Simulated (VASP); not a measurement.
Set up this calculation in VASP 6.6.1, as the native input.

| Property | Result |
| --- | --- |
| Task | relaxation of cell and atoms |
| Functional | PBE |
| Potentials or basis | VASP PAW PBE potentials, release 64 (Ba_sv, Tl_d, N) |
| Cutoff | 600 eV |
| k mesh | 4 × 4 × 4 |
| Occupations | gaussian, width 0.15 eV |
| Spin | no spin polarisation |
| Dipole correction | no |
| Further INCAR settings | ALGO = Normal; EDIFF = 1e-07; IBRION = 2; EDIFFG = -0.08; NSW = 36; ISIF = 3 |

The structure of BaTlN lies in POSCAR:

```
BaTlN
1.0
    4.7845381800      0.0000000000      0.0000000000
   -2.3922690900      4.1435316100      0.0000000000
    0.0000000000      0.0000000000      3.9628464300
Ba Tl N
1 1 1
Direct
    0.6666666700      0.3333333300      0.5188287000
    0.0000000000      0.0000000000      0.9658557600
    0.0000000000      0.0000000000      0.4297175100
```

The cell was generated, and may not be a known phase.

The input as run:

INCAR

```
ALGO = Normal ; EDIFF = 1E-7
EDIFFG = -0.08 ; ENCUT = 600
GGA = PE ; GGA_COMPAT = F
IBRION = 2 ; ISIF = 3
ISMEAR = 0 ; LASPH = T
LCHARG = F ; LREAL = F
LWAVE = F ; NELM = 120
NELMIN = 4 ; NSW = 36
PREC = Accurate ; SIGMA = 0.15
```

KPOINTS

```
k-points
0
Gamma
  4 4 4
```

Potentials or basis: VASP PAW PBE potentials, release 64 (Ba_sv, Tl_d, N).

Run with:

```bash
$ cat potpaw_PBE.64/Ba_sv/POTCAR potpaw_PBE.64/Tl_d/POTCAR potpaw_PBE.64/N/POTCAR > POTCAR
$ mpirun -np 1 vasp_std > vasp.out
```

It gave:

The relaxed volume is 31.12 Å³/atom, the relaxed cell is a = 4.222 Å, b = 4.222 Å, c = 6.047 Å, α = 90.00°, β = 90.00°, γ = 120.00° and the space group after relaxing (to 0.1 Å) is P3m1 (No. 156). The energy gained by relaxing is 848.1 meV/atom. The ionic steps are 27, the pressure after relaxing is 0.0 GPa and the largest force after relaxing is 0.019 eV/Å. The band gap on the k mesh is 0.64 eV (least direct gap 0.69 eV).

Caveat: the volume moved by over 15 % at a fixed basis, so the end points are rough; spin-orbit coupling is left out, which moves the levels of the heavy elements.

Run time: 8.4 min on 1 thread of Intel Xeon 8481C, with other jobs on the host, peak memory 0.25 GiB.
